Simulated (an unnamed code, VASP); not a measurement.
Hg: VASP beside the unnamed code

The input INCAR:

```
PREC = Accurate ; ENCUT = 520
EDIFF = 1E-6 ; ISMEAR = 0
SIGMA = 0.05 ; LREAL = F
LASPH = T ; NELM = 100
ALGO = Fast ; ISIF = 2
LWAVE = F ; LCHARG = F
GGA = PE ; NBANDS = 19
```

File KPOINTS:

```
Automatic mesh
0
Gamma
  12 12 12
```

Contents of POSCAR:

```
Hg
1.0
   -2.7752630396      2.7752630396      1.4896290819
    2.7752630396     -2.7752630396      1.4896290819
    2.7752630396      2.7752630396     -1.4896290819
Hg
2
Direct
    0.7500000000      0.2500000000      0.5000000000
    0.0000000000      0.0000000000      0.0000000000
```

Input for the unnamed code:

```yaml
crystal:
  lattice:
    - [-2.7752630396, 2.7752630396, 1.4896290819]
    - [2.7752630396, -2.7752630396, 1.4896290819]
    - [2.7752630396, 2.7752630396, -1.4896290819]
  atoms:
    - { symbol: Hg, position: [0.75, 0.25, 0.5] }
    - { symbol: Hg, position: [0.0, 0.0, 0.0] }
basis:
  ecutwfc: 420
  fft_grid_basis: typed
kpoints:
  mp_grid: { grid: [12, 12, 12] }
hamiltonian:
  xc: pbe
scf:
  occupations: { method: gaussian, width: 0.05 }
output:
  forces: true
  stress: true
  eigenvalues: true
  bader: true
  write_density: true
  volumetric_format: npy
  elf: true
```

Alike in both runs: task single point; functional PBE; k mesh 12 × 12 × 12; occupations gaussian, width 0.05 eV; no spin polarisation.

```csv
,VASP,unnamed code
version,VASP 6.6.1,unnamed code
potentials or method,"VASP PAW PBE potentials, release 64 (Hg)","scalar-relativistic, plane waves, PAW"
plane-wave cutoff (eV),520,420
valence electrons in the cell,24,40
```

```tsv
	VASP	unnamed code	unnamed code less VASP
gap on the k mesh at the Fermi level (eV)	none	none	-
pressure (GPa)	10.4	9.8	-0.60
traceless stress, the component that is largest in VASP (GPa)	-0.63	-0.59	+0.038
```

A gap of «none» marks a metal or a gap that the smearing closes. With one functional, cell and mesh, what is left measures potentials, basis and numerics. VASP's potentials hold 24 valence electrons a cell and the unnamed code's 40, so a difference there can come from the potentials and not from the codes.

Neither program's run includes spin-orbit coupling.

How long it took:

- unnamed code: 22 s of wall time on 1 thread of an Arm Neoverse V1, started by `dft run input.yaml --threads 1 --pin off --max-ram 2560MiB --backend cpu --events-out ev --progress --plain --runs-dir out`.

Each time is that of a single run on a host shared with other jobs, which can slow it. A time includes anything else that the run computed. The unnamed code was a development build. These times show the scale of the cost.
